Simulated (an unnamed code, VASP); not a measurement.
## Ba: VASP beside the unnamed code

INCAR

```
SYSTEM = Ba
ALGO = Fast
EDIFF = 1E-7
ENCUT = 520
GGA = PS
ISIF = 2
ISMEAR = 0
LASPH = .TRUE.
LCHARG = .TRUE.
LELF = .TRUE.
LREAL = .FALSE.
LVHAR = .TRUE.
LWAVE = .FALSE.
NBANDS = 17
NELM = 60
PREC = Accurate
SIGMA = 0.15
```

The input KPOINTS:

```
k-points
0
G
  9 9 12
  0 0 0
```

File POSCAR:

```
Ba
1.0
    6.7861850613      0.0000000000      0.0000000000
   -3.3930925307      5.8770086578      0.0000000000
    0.0000000000      0.0000000000      4.0266753565
Ba
2
Direct
    0.3333333333      0.6666666667      0.5000000000
    0.6666666667      0.3333333333      0.5000000000
```

Input for the unnamed code:

```yaml
crystal:
  lattice:
    - [6.7861850613, 0.0, 0.0]
    - [-3.3930925307, 5.8770086578, 0.0]
    - [0.0, 0.0, 4.0266753565]
  atoms:
    - { symbol: Ba, position: [0.3333333333, 0.6666666667, 0.5] }
    - { symbol: Ba, position: [0.6666666667, 0.3333333333, 0.5] }
basis:
  ecutwfc: 420
kpoints:
  mp_grid: { grid: [9, 9, 12] }
hamiltonian:
  xc: pbesol
scf:
  occupations: { method: gaussian, width: 0.15 }
output:
  forces: true
  stress: true
  eigenvalues: true
```

Change from the starting cell: strain -0.030 along x and y, +0.030 along z, atoms carried along.

Alike in both runs: task single point; functional PBEsol; k mesh 9 × 9 × 12; occupations gaussian, width 0.15 eV; no spin polarisation.

```csv
,VASP,unnamed code
version,VASP 6.6.1,unnamed code
potentials or method,"VASP PAW PBE potentials, release 64 (Ba_sv)","scalar-relativistic, plane waves, PAW"
plane-wave cutoff (eV),520,420
valence electrons in the cell,20,20
```

```csv
,VASP,unnamed code,unnamed code less VASP
gap on the k mesh at the Fermi level (eV),none,none,-
pressure (GPa),-0.2,-0.2,-0.07
"traceless stress, the component that is largest in VASP (GPa)",-0.99,-1.00,-0.005
```

VASP's potentials were made for PBE, not for PBEsol. A gap of «none» marks a metal or a gap that the smearing closes.

Spin-orbit coupling is off throughout.
